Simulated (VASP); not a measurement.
# Y3As2 (an interface model) in VASP: single point with PBE+D3(BJ)

Aim: the single point of Y3As2 (an interface model) with PBE+D3(BJ).

All numbers are computed with VASP 6.6.1; they aren't measurements. Logs are shortened: lines on timing, memory, paths and dates and some standing lists are left out, and cuts for length are marked.

## Step 1: The cell of the first run

The cell holds layers of an interface, 5 atoms: a = 3.599 Å, b = 3.599 Å, c = 23.918 Å, α = 90.00°, β = 90.00°, γ = 120.00°.

## Step 2: Single point, PBE+D3(BJ)

INCAR

```
SYSTEM = Y3As2
PREC = Accurate
ENCUT = 400
EDIFF = 1E-6
ISMEAR = 1
SIGMA = 0.1
LREAL = .False.
LASPH = .True.
NELM = 120
ALGO = Normal
ISIF = 2
LWAVE = .False.
LCHARG = .False.
LDIPOL = .True.
IDIPOL = 3
DIPOL = 0.5 0.5 0.504
GGA = PE
IVDW = 12
NBANDS = 30
GGA_COMPAT = .False.
NELMDL = -8
```

KPOINTS

```
Automatic mesh
0
Gamma
  12 12 1
  0 0 0
```

POSCAR

```
Y3As2
1.0
    3.5986149627      0.0000000000      0.0000000000
   -1.7993074814      3.1164919761      0.0000000000
    0.0000000000      0.0000000000     23.9178377611
Y As
3 2
Direct
    0.6666666667      0.3333333333      0.2926685961
    0.3333333333      0.6666666667      0.4074228344
    0.6666666667      0.3333333333      0.5276855508
    0.3333333333      0.6666666667      0.6155372677
    0.6666666667      0.3333333333      0.6757614092
```

Potentials or basis: VASP PAW PBE potentials, release 64 (Y_sv, As).

Started as:

```console
cat potpaw_PBE.64/Y_sv/POTCAR potpaw_PBE.64/As/POTCAR > POTCAR
mpirun -np 1 vasp_std > vasp.out
```

OUTCAR:

```text
SYSTEM = Y3As2
   PREC = Accurate
   ENCUT = 400
   EDIFF = 1E-6
   ISMEAR = 1
   LREAL = .False.
   LASPH = .True.
   NELM = 120
   ISIF = 2
   GGA = PE
   IVDW = 12
   NELMDL = -8
 IVDW          = 12

 ion  position               nearest neighbor table
   1  0.667  0.333  0.293-   2 3.44   2 3.44   2 3.44
   2  0.333  0.667  0.407-   1 3.44   1 3.44   1 3.44   3 3.55   3 3.55   3 3.55
   3  0.667  0.333  0.528-   4 2.95   4 2.95   4 2.95   5 3.54   2 3.55   2 3.55   2 3.55
   4  0.333  0.667  0.616-   5 2.53   5 2.53   5 2.53   3 2.95   3 2.95   3 2.95
   5  0.667  0.333  0.676-   4 2.53   4 2.53   4 2.53   3 3.54

  LATTYP: Found a hexagonal cell.
 ALAT       =     3.5986149627
 C/A-ratio  =     6.6464009095

  Lattice vectors:

 A1 = (   3.5986149627,   0.0000000000,   0.0000000000)
 A2 = (  -1.7993074814,   3.1164919761,   0.0000000000)
 A3 = (   0.0000000000,   0.0000000000,  23.9178377611)

Analysis of symmetry for initial positions (statically):
=====================================================================
 Subroutine PRICEL returns:
 Original cell was already a primitive cell.

 Routine SETGRP: Setting up the symmetry group for a
 hexagonal supercell.

 Subroutine GETGRP returns: Found  6 space group operations
 (whereof  6 operations were pure point group operations)
 out of a pool of 24 trial point group operations.

The static configuration has the point symmetry C_3v.

Analysis of symmetry for dynamics (positions and initial velocities):
=====================================================================
 Subroutine PRICEL returns:
 Original cell was already a primitive cell.

 Routine SETGRP: Setting up the symmetry group for a
 hexagonal supercell.

 Subroutine GETGRP returns: Found  6 space group operations
 (whereof  6 operations were pure point group operations)
 out of a pool of 24 trial point group operations.

The dynamic configuration has the point symmetry C_3v.

 Subroutine INISYM returns: Found  6 space group operations
 (whereof  6 operations are pure point group operations),
 and found     1 'primitive' translations

----------------------------------------------------------------------------------------

                                     Primitive cell

  volume of cell :     268.2399

  direct lattice vectors                    reciprocal lattice vectors
     3.598614963  0.000000000  0.000000000     0.277884689  0.160436800  0.000000000
    -1.799307481  3.116491976  0.000000000     0.000000000  0.320873600  0.000000000
     0.000000000  0.000000000 23.917837761     0.000000000  0.000000000  0.041809799

  length of vectors
     3.598614963  3.598614963 23.917837761     0.320873600  0.320873600  0.041809799

  position of ions in fractional coordinates (direct lattice)
     0.666666667  0.333333333  0.292668596
     0.333333333  0.666666667  0.407422834
     0.666666667  0.333333333  0.527685551
     0.333333333  0.666666667  0.615537268
     0.666666667  0.333333333  0.675761409

  ion indices of the primitive-cell ions
   primitive index   ion index
                 1           1
                 2           2
                 3           3
                 4           4
                 5           5

----------------------------------------------------------------------------------------

 KPOINTS: Automatic mesh

Automatic generation of k-mesh.
 Grid dimensions read from file:
 generate k-points for:   12   12    1

 Generating k-lattice:

  Cartesian coordinates                     Fractional coordinates (reciprocal lattice)
     0.023157057  0.013369733  0.000000000     0.083333333  0.000000000  0.000000000
     0.000000000  0.026739467  0.000000000     0.000000000  0.083333333  0.000000000
     0.000000000  0.000000000  0.041809799     0.000000000  0.000000000  1.000000000

  Length of vectors
     0.026739467  0.026739467  0.041809799

  Shift w.r.t. Gamma in fractional coordinates (k-lattice)
     0.000000000  0.000000000  0.000000000

 Subroutine IBZKPT returns following result:
 ===========================================

 Found     19 irreducible k-points:

 Following reciprocal coordinates:
            Coordinates               Weight
  0.000000  0.000000  0.000000      1.000000
  0.083333 -0.000000  0.000000      6.000000
  0.166667  0.000000  0.000000      6.000000
  0.250000  0.000000  0.000000      6.000000
  0.333333 -0.000000  0.000000      6.000000
  0.416667  0.000000  0.000000      6.000000
[... 11 lines left out ...]
  0.333333  0.250000  0.000000     12.000000
  0.333333  0.333333  0.000000      2.000000
   k-points           NKPTS =     19   k-points in BZ     NKDIM =     19   number of bands    NBANDS=     30
   number of dos      NEDOS =    301   number of ions     NIONS =      5
   total plane-waves  NPLWV =  92160
   dimension x,y,z NGX =    24 NGY =   24 NGZ =  160
   dimension x,y,z NGXF=    48 NGYF=   48 NGZF=  320
   ions per type =               3   2
   NGX,Y,Z   is equivalent  to a cutoff of  11.09, 11.09, 11.12 a.u.
   NGXF,Y,Z  is equivalent  to a cutoff of  22.17, 22.17, 22.24 a.u.
 SYSTEM =  Y3As2
   PREC   = accura    normal or accurate (medium, high low for compatibility)
   ISTART =      0    job   : 0-new  1-cont  2-samecut
   ICHARG =      2    charge: 1-file 2-atom 10-const
   ISPIN  =      1    spin polarized calculation?
   LNONCOLLINEAR =      F non collinear calculations
   LSORBIT =      F    spin-orbit coupling
   LASPH  =      T    aspherical Exc in radial PAW
   ENCUT  =  400.0 eV  29.40 Ry    5.42 a.u.   5.87  5.87 39.00*2*pi/ulx,y,z
   NELM   =    120;   NELMIN=  2; NELMDL= -8     # of ELM steps
   EDIFF  = 0.1E-05   stopping-criterion for ELM
   LREAL  =      F    real-space projection
   EDIFFG = 0.1E-04   stopping-criterion for IOM
   NSW    =      0    number of steps for IOM
   IBRION =     -1    ionic relax: 0-MD 1-quasi-New 2-CG
   NFREE  =      0    steps in history (QN), initial steepest desc. (CG)
   ISIF   =      2    stress and relaxation
   ISYM   =      2    0-nonsym 1-usesym 2-fastsym
   POTIM  = 0.5000    time-step for ionic-motion
   TEBEG  =    0.0;   TEEND  =   0.0 temperature during run
   PSTRESS=    0.0 pullay stress
   NELECT =      43.0000    total number of electrons
   NUPDOWN=      -1.0000    fix difference up-down
   EMIN   =  10.00;   EMAX   =-10.00  energy-range for DOS
   EFERMI =   0.00;   METHOD = LEGACY
   ISMEAR =     1;   SIGMA  =   0.10  broadening in eV -4-tet -1-fermi 0-gaus
   EFERMI_NEDOS =   21; number of points for ismear=-14 and -15
   IALGO  =     38    algorithm
   IMIX   =      4    mixing-type and parameters
     AMIX     =   0.40;   BMIX     =  1.00
     AMIX_MAG =   1.60;   BMIX_MAG =  1.00
  volume/ion in A,a.u.               =      53.65       362.03
  Fermi-wavevector in a.u.,A,eV,Ry     =   0.889317  1.680565 10.760638  0.790885
  Thomas-Fermi vector in A             =   2.010862
   LORBIT       =      0    0 simple, 1 ext, 2 COOP (PROOUT), +10 PAW based schemes
   GGA     = PE    functional components
   LHFCALC =     F    Hartree Fock is set to
   AEXX    =    0.0000 exact exchange contribution
   IVDW    =    12    specifies the selected vdW correction
   LEPSILON=     F    determine dielectric tensor
   LRPA    =     F    only Hartree local field effects (RPA)
 non-spin polarized calculation
 Methfessel and Paxton  Order N= 1 SIGMA  =   0.10
  energy-cutoff  :      400.00
  volume of cell :      268.24
 maximum number of plane-waves:      4906
 NGX is ok and might be reduce to    24
   NGX = 11   NGY = 11   NGZ = 79

 dipolmoment           0.000000      0.000000     -0.076354 electrons x Angstroem

 number of electron      42.9999993 magnetization

 dipolmoment           0.000000      0.000000      0.038376 electrons x Angstroem

 Free energy of the ion-electron system (eV)
  ---------------------------------------------------
  ext. energy  EPLUGINS =         0.00000000
  ---------------------------------------------------
  free energy    TOTEN  =       -28.35928612 eV

  energy without entropy =      -28.35907210  energy(sigma->0) =      -28.35921478

 E-fermi :   0.4118     XC(G=0):  -5.5578

 val. band max:        0.3779470177   @ k =   0.2500   0.0833   0.0000
 cond. band min:       0.4325870484   @ k =   0.2500   0.0000   0.0000
 fundamental gap:      0.0546400306
 Fermi energy:         0.4118047119

 k-point     1 :       0.0000    0.0000    0.0000
  band No.  band energies     occupation
      1     -42.5496      2.00000
      2     -42.3627      2.00000
      3     -41.9180      2.00000
      4     -22.6534      2.00000
      5     -22.5152      2.00000
      6     -22.3040      2.00000
[... 22 lines left out ...]
     29       2.4866      0.00000
     30       2.4866      0.00000

 k-point     2 :       0.0833   -0.0000    0.0000
  band No.  band energies     occupation
      1     -42.5469      2.00000
      2     -42.3598      2.00000
      3     -41.9154      2.00000
      4     -22.6461      2.00000
      5     -22.5102      2.00000
      6     -22.3340      2.00000
[... 22 lines left out ...]
     29       2.3626     -0.00000
     30       2.5861      0.00000

 k-point     3 :       0.1667    0.0000    0.0000
  band No.  band energies     occupation
      1     -42.5393      2.00000
      2     -42.3519      2.00000
      3     -41.9082      2.00000
      4     -22.6271      2.00000
      5     -22.4968      2.00000
      6     -22.4132      2.00000
[... 22 lines left out ...]
     29       2.4703      0.00000
     30       2.7987      0.00000

 k-point     4 :       0.2500    0.0000    0.0000
  band No.  band energies     occupation
      1     -42.5289      2.00000
      2     -42.3412      2.00000
      3     -41.8983      2.00000
      4     -22.6044      2.00000
      5     -22.5243      2.00000
      6     -22.4697      2.00000
[... 451 lines left out ...]
     29       2.7128      0.00000
     30       3.2719      0.00000

 k-point    18 :       0.3333    0.2500    0.0000
  band No.  band energies     occupation
      1     -42.5042      2.00000
      2     -42.3156      2.00000
      3     -41.8749      2.00000
      4     -22.6555      2.00000
      5     -22.5517      2.00000
      6     -22.5352      2.00000
[... 22 lines left out ...]
     29       2.7770      0.00000
     30       3.3989      0.00000

 k-point    19 :       0.3333    0.3333    0.0000
  band No.  band energies     occupation
      1     -42.5028      2.00000
      2     -42.3142      2.00000
      3     -41.8736      2.00000
      4     -22.6118      2.00000
      5     -22.5954      2.00000
      6     -22.5472      2.00000
[... 22 lines left out ...]
     29       2.7262      0.00000
     30       3.4404      0.00000

------------------------ aborting loop because EDIFF is reached ----------------------------------------

 vacuum level on the upper side and lower side of the slab       (xc-potential included)         0.084        -0.553

 Edisp (eV)   -1.55324

 E8    (eV) :    -0.7770

  FORCE on cell =-STRESS in cart. coord.  units (eV):
  Direction    XX          YY          ZZ          XY          YZ          ZX
  --------------------------------------------------------------------------------------
  -------------------------------------------------------------------------------------
  Total      -0.39614    -0.39614    -0.00096     0.00000     0.00000     0.00000
  in kB      -2.36611    -2.36611    -0.00576     0.00000     0.00000     0.00000
  external pressure =       -1.58 kB  Pullay stress =        0.00 kB

 VOLUME and BASIS-vectors are now :
 -----------------------------------------------------------------------------
  energy-cutoff  :      400.00
  volume of cell :      268.24
      direct lattice vectors                 reciprocal lattice vectors
     3.598614963  0.000000000  0.000000000     0.277884689  0.160436800  0.000000000
    -1.799307481  3.116491976  0.000000000     0.000000000  0.320873600  0.000000000
     0.000000000  0.000000000 23.917837761     0.000000000  0.000000000  0.041809799

 POSITION                                       TOTAL-FORCE (eV/Angst)
 -----------------------------------------------------------------------------------
      1.79931      1.03883      7.00000         0.000000     -0.000000      0.006601
     -0.00000      2.07766      9.74467        -0.000000      0.000000     -0.001078
      1.79931      1.03883     12.62110         0.000000     -0.000000     -0.007711
     -0.00000      2.07766     14.72232        -0.000000      0.000000     -0.047167
      1.79931      1.03883     16.16275        -0.000000      0.000000      0.049356
 -----------------------------------------------------------------------------------
    total drift:                               -0.000000      0.000000      0.000048

  FREE ENERGIE OF THE ION-ELECTRON SYSTEM (eV)
  ---------------------------------------------------
  free  energy   TOTEN  =       -29.9125275160 eV

  energy  without entropy=      -29.9123134996  energy(sigma->0) =      -29.91245618

 vacuum level on the upper side and lower side of the slab         4.027         3.357
```

Run time: 4.4 min. Hardware: 1 thread of Intel Xeon 8481C, shared host; peak memory 0.36 GiB.

Results:

- Free energy: -29.9125 eV
- Largest force: 0.049 eV/Å
- Band gap on the k mesh: zero (an odd number of electrons rules out a gap without spin polarisation)
- Dispersion energy per atom: -0.311 eV

Forces in eV/Å, atoms in the order of the input:
```
Y    0.000  0.000  0.007
Y    0.000  0.000 -0.001
Y    0.000  0.000 -0.008
As   0.000  0.000 -0.047
As   0.000  0.000  0.049
```

Levels at points of the mesh, in eV from the Fermi level:
```tsv
k point	band 20	band 21	band 22	band 23	band 24	band 25
(0.00, 0.00, 0.00)	-0.94	0.16	0.44	0.99	1.01	1.01
(0.50, 0.00, 0.00)	-1.23	-0.59	-0.22	0.16	0.63	1.31
```

The gap in the log of VASP goes by the Fermi energy; the results here count the filled bands.